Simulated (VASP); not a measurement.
Write the native input for VASP 6.6.1 that does the following.

| Quantity | Value |
| --- | --- |
| Task | single point |
| Functional | PBE |
| Potentials or basis | VASP PAW PBE potentials, release 64 (Sn_d, Te) |
| Cutoff | 500 eV |
| k mesh | 8 × 8 × 8 |
| Occupations | fermi-dirac, width 0.02 eV |
| Spin | no spin polarisation |
| Dipole correction | no |
| Further INCAR settings | ALGO = Normal; EDIFF = 1e-06; NBANDS = 17 |

The structure of SnTe lies in POSCAR:

```
SnTe
1.0
    0.0000000000      3.3169035593      3.3169035593
    3.3169035593      0.0000000000      3.3169035593
    3.3169035593      3.3169035593      0.0000000000
Sn Te
1 1
Direct
    0.0000000000      0.0000000000      0.0000000000
    0.5000000000      0.5000000000      0.5000000000
```

This cell differs from its parent crystal: strain +4.0%.

One way to write it, as run:

INCAR

```
SYSTEM = SnTe
  PREC = Accurate
  ENCUT = 500
  EDIFF = 1E-6
  ISMEAR = -1
  SIGMA = 0.02
  LREAL = .FALSE.
  LASPH = .TRUE.
  NELM = 120
  ALGO = Normal
  ISIF = 2
  LWAVE = .FALSE.
  LCHARG = .TRUE.
  GGA = PE
  LELF = .TRUE.
  LVHAR = .TRUE.
  NBANDS = 17
  GGA_COMPAT = .FALSE.
```

KPOINTS

```
regular mesh
0
G
  8 8 8
  0 0 0
```

Potentials or basis: VASP PAW PBE potentials, release 64 (Sn_d, Te).

Run with:

```sh
$ cat potpaw_PBE.64/Sn_d/POTCAR potpaw_PBE.64/Te/POTCAR > POTCAR
$ mpirun -np 1 vasp_std > vasp.out
```

It gave:

* Pressure: -3.4 GPa
* Band gap on the k mesh: 0.31 eV

Caveat: the cell differs from its parent crystal (strain +4.0%); the cell stands under tension; semilocal functionals underestimate gaps, and a narrow one can read as zero; spin-orbit coupling is left out, which moves the levels of the heavy elements.

It took 34 s on 1 thread of Intel Xeon 8481C, with other jobs on the host, peak memory 0.22 GiB.
